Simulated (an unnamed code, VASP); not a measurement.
# Two plane-wave programs on GaN

The input POSCAR:

```
GaN
1.0
    0.0000000000      2.2230445503      2.2230445503
    2.2230445503      0.0000000000      2.2230445503
    2.2230445503      2.2230445503      0.0000000000
Ga N
1 1
Direct
    0.0000000000      0.0000000000      0.0000000000
    0.7500000000      0.7500000000      0.7500000000
```

INCAR.step1

```
ALGO     = Normal         # electronic algorithm
EDIFF    = 1E-5           # SCF threshold, eV
ENCUT    = 1460           # plane-wave cutoff, eV
GGA      = PE             # functional
GGA_COMPAT= F            
ISMEAR   = 0              # smearing method
LASPH    = T              # aspherical terms in the spheres
LCHARG   = F              # write CHGCAR
LREAL    = F              # projectors in reciprocal space
LWAVE    = T              # write WAVECAR
NBANDS   = 16             # bands
NELM     = 120            # most SCF steps
PREC     = Accurate       # precision mode
SIGMA    = 0.01           # smearing width, eV
```

Contents of INCAR.step2:

```
ALGO     = Normal         # electronic algorithm
EDIFF    = 1E-6           # SCF threshold, eV
ENCUT    = 1460           # plane-wave cutoff, eV
GGA_COMPAT= F            
ISIF     = 2              # what is computed and relaxed
ISMEAR   = 0              # smearing method
ISTART   = 1            
LASPH    = T              # aspherical terms in the spheres
LCHARG   = T              # write CHGCAR
LELF     = T              # ELF
LMIXTAU  = T            
LREAL    = F              # projectors in reciprocal space
LVHAR    = T            
LWAVE    = F              # write WAVECAR
METAGGA  = R2SCAN         # meta-GGA
NBANDS   = 16             # bands
NELM     = 120            # most SCF steps
PREC     = Accurate       # precision mode
SIGMA    = 0.01           # smearing width, eV
```

The input KPOINTS:

```
k-points
0
Gamma
  8 8 8
```

Input for the unnamed code:

```yaml
crystal:
  lattice:
    - [0.0, 2.2230445502863154, 2.2230445502863154]
    - [2.2230445502863154, 0.0, 2.2230445502863154]
    - [2.2230445502863154, 2.2230445502863154, 0.0]
  atoms:
    - { symbol: Ga, position: [0.0, 0.0, 0.0] }
    - { symbol: "N", position: [0.75, 0.75, 0.75] }
basis:
  ecutwfc: 600.0
kpoints:
  mp_grid:
    grid: [8, 8, 8]
hamiltonian:
  xc: r2scan
  pseudopotentials:
    kind: paw
scf:
  occupations:
    method: fixed
output:
  stress: true
```

Alike in both runs: task single point; functional r2SCAN; k mesh 8 × 8 × 8; no spin polarisation.

|  | VASP | unnamed code |
| --- | --- | --- |
| version | VASP 6.6.1 | unnamed code |
| potentials or method | VASP PAW PBE potentials, release 64 (Ga_d, N_h), cutoff 1460 eV | plane waves, PAW |
| occupations | gaussian, width 0.01 eV | fixed |
| valence electrons in the cell | 18 | 18 |

|  | VASP | unnamed code | unnamed code less VASP |
| --- | --- | --- | --- |
| pressure (GPa) | 8.4 | 7.3 | -1.08 |

VASP's potentials were made for PBE, not for r2SCAN.
